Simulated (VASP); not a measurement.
Set up this calculation in VASP 6.6.1, as the native input.

```
Task                   : single point
Functional             : PBEsol
Potentials or basis    : VASP PAW PBE potentials, release 64 (In_d, P)
Cutoff                 : 500 eV
k mesh                 : 4 × 4 × 4
Occupations            : gaussian, width 0.01 eV
Spin                   : no spin polarisation
Dipole correction      : no
Further INCAR settings : ALGO = Normal; EDIFF = 1e-06; NBANDS = 16
```

The structure of InP (gw) lies in POSCAR:

```
InP
1.0
   -0.0149066207      2.9247028599      2.9552034823
    2.9247028599     -0.0149066207      2.9552034823
    2.9097962392      2.9097962392      0.0000000000
In P
1 1
Direct
   -0.0008703538     -0.0008703538      0.0008703538
    0.2508703538      0.2508703538      0.2491296462
```

One way to write it, as run:

INCAR

```
SYSTEM = InP
ALGO = Normal
EDIFF = 1E-6
ENCUT = 500
GGA = PS
GGA_COMPAT = .FALSE.
ISIF = 2
ISMEAR = 0
LASPH = .TRUE.
LCHARG = .TRUE.
LELF = .TRUE.
LREAL = .FALSE.
LVHAR = .TRUE.
LWAVE = .FALSE.
NBANDS = 16
NELM = 120
PREC = Accurate
SIGMA = 0.01
```

KPOINTS

```
k-points
0
G
  4 4 4
  0 0 0
```

Potentials or basis: VASP PAW PBE potentials, release 64 (In_d, P).

Run with:

```sh
$ cat potpaw_PBE.64/In_d/POTCAR potpaw_PBE.64/P/POTCAR > POTCAR
$ mpirun -np 1 vasp_std > vasp.out
```

Results of the run:

```
Pressure               : 0.5 GPa
Band gap on the k mesh : 0.52 eV, direct
```

Caveat: the k points lie up to 0.47 Å⁻¹ apart; the PAW data sets were made with another functional, which shifts forces and pressure a little; spin-orbit coupling is left out, which moves the levels of the heavy elements.

It took 7.3 s on 1 thread of Intel(R) Xeon(R) 6975P-C (Granite Rapids) (shared host), peak memory 0.16 GiB.
